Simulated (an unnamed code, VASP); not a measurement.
## ScSi2 in VASP and in the unnamed code

```
Sc Si
1.0
     3.66000    0.00000    0.00000
    -1.83000    3.16965    0.00000
     0.00000    0.00000    3.87000
Sc Si
1 2
Direct
  0.00000 0.00000 0.00000
  0.34016 0.66667 0.50000
  0.66667 0.33333 0.50000
```

Alike in both runs: task single point; functional PBE; dispersion D3(BJ); k mesh 10 × 10 × 8; no spin polarisation.

|  | VASP | unnamed code |
| --- | --- | --- |
| version | VASP 6.6.1 | unnamed code |
| potentials or method | VASP PAW PBE potentials, release 64 (Sc_sv, Si) | plane waves, PAW |
| plane-wave cutoff (eV) | 520 | 420 |
| occupations | methfessel-paxton of order 1, width 0.1 eV | cold |
| valence electrons in the cell | 19 | 19 |

```tsv
	VASP	unnamed code	unnamed code less VASP
rms of the force components (eV/Å)	0.301	0.299	-0.0022
```

Atom by atom the forces differ by 0.002 eV/Å (rms over components).
